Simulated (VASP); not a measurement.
Write the native input for VASP 6.6.1 that does the following.

| Property | Result |
| --- | --- |
| Task | single point |
| Functional | LDA |
| Potentials or basis | VASP PAW LDA potentials, release 64 (Si, O_h) |
| Cutoff | 1340 eV |
| k mesh | 6 × 6 × 8 |
| Occupations | gaussian, width 0.05 eV |
| Spin | no spin polarisation |
| Dipole correction | no |
| Further INCAR settings | ALGO = Normal; EDIFF = 1e-06; NBANDS = 25 |

The structure of SiO2 lies in POSCAR:

```
SiO2
1.0
    4.0804000000      0.0000000000      0.0000000000
    0.0000000000      4.0804000000      0.0000000000
    0.0000000000      0.0000000000      2.7252000000
Si O
2 4
Direct
    0.5000000000      0.5000000000      0.5000000000
    0.0000000000      0.0000000000      0.0000000000
    0.6944252994      0.6944252994      0.0000000000
    0.1944252994      0.8055747006      0.5000000000
    0.3055747006      0.3055747006      0.0000000000
    0.8055747006      0.1944252994      0.5000000000
```

The input as run:

INCAR

```
ALGO = Normal
EDIFF = 1E-6
ENCUT = 1340
GGA_COMPAT = False
ISIF = 2
ISMEAR = 0
LASPH = True
LCHARG = False
LREAL = False
LWAVE = False
NBANDS = 25
NELM = 120
PREC = Accurate
SIGMA = 0.05
```

KPOINTS

```
k-points
0
Gamma
  6 6 8
```

Potentials or basis: VASP PAW LDA potentials, release 64 (Si, O_h).

The run is started by

```sh
$ cat potpaw_LDA.64/Si/POTCAR potpaw_LDA.64/O_h/POTCAR > POTCAR
$ mpirun -np 1 vasp_std > vasp.out
```

Results of the run:

The pressure is 3.4 GPa. The largest force is 0.290 eV/Å and the band gap on the k mesh is 5.89 eV.

Caveat: the stress differs along the axes, from -9 to 10 GPa.

Wall time 3.8 min on 1 thread of AMD EPYC 7R13 Processor (Zen 3) (shared host), peak memory 0.3 GiB.
